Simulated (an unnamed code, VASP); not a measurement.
**One calculation of TaPAu3, two programs**

```
CELL_PARAMETERS angstrom
4.90794 0.00000 0.00000
0.00000 4.90794 0.00000
0.00000 0.00000 5.32613
ATOMIC_POSITIONS crystal
Ta 0.50000 0.50000 0.53610
P 0.00000 0.00000 0.25158
Au 0.50000 0.50000 0.01162
Au 0.00000 0.50000 0.33035
Au 0.50000 0.00000 0.33035
```

Alike in both runs: functional PBE; k mesh 4 × 4 × 4; occupations gaussian, width 0.1 eV; no spin polarisation.

The unnamed code relaxed the structure, and its values are those at the end. VASP's run is a single point on that final structure, the one shown.

```csv
,VASP,unnamed code
version,VASP 6.6.1,unnamed code
potentials or method,"VASP PAW PBE potentials, release 64 (Ta_pv, P, Au)","scalar-relativistic, plane waves, PAW"
plane-wave cutoff (eV),520,420
valence electrons in the cell,49,75
```

```csv
,VASP,unnamed code,unnamed code less VASP
gap on the k mesh at the Fermi level (eV),none,none,-
pressure (GPa),-0.1,0.0,+0.13
rms of the force components (eV/Å),0.005,0.002,-0.0030
```

A gap of «none» marks a metal or a gap that the smearing closes. The functional is the same, so the differences come from potentials, cutoffs and numerics. VASP's potentials hold 49 valence electrons a cell and the unnamed code's 75, so a difference there can come from the potentials and not from the codes.

Neither program's run includes spin-orbit coupling.

Cost of the runs:

- unnamed code: 195 s of wall time on 1 thread of an Arm Neoverse V1, started by `dft run input.yaml --threads 1 --pin off --max-ram 2560MiB --backend cpu --events-out ev --progress --plain --runs-dir out`.

Each run was timed once on a host shared with other jobs, which can slow it. The unnamed code's time covers its whole relaxation, of 22 steps. The unnamed code was a development build.
